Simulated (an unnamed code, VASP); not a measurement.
Two plane-wave programs on BaHfO3

POSCAR

```
BaHfO3
1.0
    4.1352881831      0.0000000000      0.0000000000
    0.0000000000      4.1770587708      0.0000000000
    0.0000000000      0.0000000000      4.1770587708
Ba Hf O
1 1 3
Direct
    0.0000000000      0.0000000000      0.0000000000
    0.5000000000      0.5000000000      0.5000000000
    0.5000000000      0.5000000000      0.0000000000
    0.5000000000      0.0000000000      0.5000000000
    0.0000000000      0.5000000000      0.5000000000
```

File INCAR.step1:

```
SYSTEM = BaHfO3
ALGO = Normal ; EDIFF = 1E-5
ENCUT = 520 ; GGA = PE
ISIF = 2 ; ISMEAR = 0
KPAR = 4 ; LASPH = .True.
LCHARG = .False. ; LREAL = .False.
LWAVE = .True. ; NBANDS = 27
NELM = 60 ; PREC = Accurate
SIGMA = 0.01
```

Contents of INCAR.step2:

```
SYSTEM = BaHfO3
ALGO = Normal ; EDIFF = 1E-6
ENCUT = 520 ; GGA = PE
HFSCREEN = 0.2079 ; ISIF = 2
ISMEAR = 0 ; ISTART = 1
KPAR = 4 ; LASPH = .True.
LCHARG = .False. ; LHFCALC = .True.
LREAL = .False. ; LWAVE = .False.
NBANDS = 27 ; NELM = 60
PREC = Accurate ; PRECFOCK = Fast
SIGMA = 0.01
```

File KPOINTS:

```
k-points
0
Gamma
  4 4 4
  0 0 0
```

Input for the unnamed code:

```yaml
crystal:
  lattice:
    - [4.1352881831, 0.0, 0.0]
    - [0.0, 4.1770587708, 0.0]
    - [0.0, 0.0, 4.1770587708]
  atoms:
    - { symbol: Ba, position: [0.0, 0.0, 0.0] }
    - { symbol: Hf, position: [0.5, 0.5, 0.5] }
    - { symbol: O, position: [0.5, 0.5, 0.0] }
    - { symbol: O, position: [0.5, 0.0, 0.5] }
    - { symbol: O, position: [0.0, 0.5, 0.5] }
kpoints:
  mp_grid: { grid: [4, 4, 4] }
  band_path:
    path: [[0.0, 0.0, 0.0], [0.0, 0.5, 0.0], [0.5, 0.5, 0.0], [0.5, 0.5, 0.5]]
    npoints: 1
hamiltonian:
  xc: hse06
scf:
  occupations: { method: fixed }
  n_extra_bands: 5
output:
  forces: true
  stress: true
  eigenvalues: true
```

Change from the starting cell: uniaxial_x strain -1.0%.

Alike in both runs: task single point; functional HSE06; k mesh 4 × 4 × 4; no spin polarisation.

```csv
,VASP,unnamed code
version,VASP 6.6.1,unnamed code
potentials or method,"VASP PAW PBE potentials, release 64 (Ba_sv, Hf_pv, O)","plane waves, PAW"
plane-wave cutoff (eV),520,420
occupations,"gaussian, width 0.01 eV",fixed
valence electrons in the cell,38,54
```

|  | VASP | unnamed code | unnamed code less VASP |
| --- | --- | --- | --- |
| gap on the k mesh at the Fermi level (eV) | 5.03 | 5.16 | +0.129 |
| pressure (GPa) | 0.3 | 1.5 | +1.23 |
| traceless stress, the component that is largest in VASP (GPa) | 1.75 | 1.78 | +0.038 |

VASP's potentials hold 38 valence electrons a cell and the unnamed code's 54, so a difference there can come from the potentials and not from the codes. The unnamed code's warnings: stress exchange threshold loose, stress scf threshold loose.

Neither program's run includes spin-orbit coupling.

Cost of the runs:

|  | unnamed code | VASP |
| --- | --- | --- |
| wall time | 94 s | not given |
| run on | 2 threads | 4 cores (one MPI rank each) |
| processor | not recorded | virtual AMD Turin |
| launch command | `dft run input.yaml --threads 2 --pin off --max-ram 2211MiB --backend cpu --events-out ev --progress --plain --runs-dir out` | `mpirun -np 4 vasp_std > vasp.out` |

Each time is that of a single run on a host shared with other jobs, which can slow it. A run may also have computed things that aren't shown. The unnamed code was a development build. These times show the scale of the cost.
